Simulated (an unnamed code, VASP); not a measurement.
Zr3TiN4: VASP beside the unnamed code

```
Zr Ti N
1.0
     3.21823    0.00000    0.00000
     0.00000    3.21823    0.00000
     0.00000    0.00000    9.06987
Zr Ti N
3 1 4
Direct
  0.00000 0.00000 0.74135
  0.00000 0.00000 0.25865
  0.50000 0.50000 0.00000
  0.50000 0.50000 0.50000
  0.00000 0.00000 0.50000
  0.50000 0.50000 0.25717
  0.00000 0.00000 0.00000
  0.50000 0.50000 0.74283
```

Alike in both runs: functional revPBE; k mesh 12 × 12 × 4; occupations fermi-dirac, width 0.15 eV; no spin polarisation.

The unnamed code relaxed the structure, and its values are those at the end. VASP's run is a single point on that final structure, the one shown.

|  | VASP | unnamed code |
| --- | --- | --- |
| version | VASP 6.6.1 | unnamed code |
| potentials or method | VASP PAW PBE potentials, release 64 (Zr_sv, Ti_sv, N) | scalar-relativistic, plane waves, PAW |
| plane-wave cutoff (eV) | 600 | 420 |
| valence electrons in the cell | 68 | 68 |

```csv
,VASP,unnamed code,unnamed code less VASP
gap on the k mesh at the Fermi level (eV),none,none,-
pressure (GPa),0.1,0.0,-0.15
rms of the force components (eV/Å),0.003,0.000,-0.0031
```

VASP's potentials were made for PBE, not for revPBE. A gap of «none» marks a metal or a gap that the smearing closes. With one functional, cell and mesh, what is left measures potentials, basis and numerics.

How long it took:

|  | VASP | unnamed code |
| --- | --- | --- |
| wall time | not given | 53 s |
| run on | 1 core | 4 threads |
| processor | virtual AMD Turin | Arm Neoverse V1 |
| launch command | `mpirun -np 1 vasp_std > vasp.out` | `dft run input.yaml --threads 4 --pin off --max-ram 8192MiB --backend cpu --events-out ev --progress --plain --runs-dir out` |

Each time is that of a single run on a host shared with other jobs, which can slow it. The unnamed code's time covers its whole relaxation, of 10 steps. The unnamed code was a development build. These times show the scale of the cost.
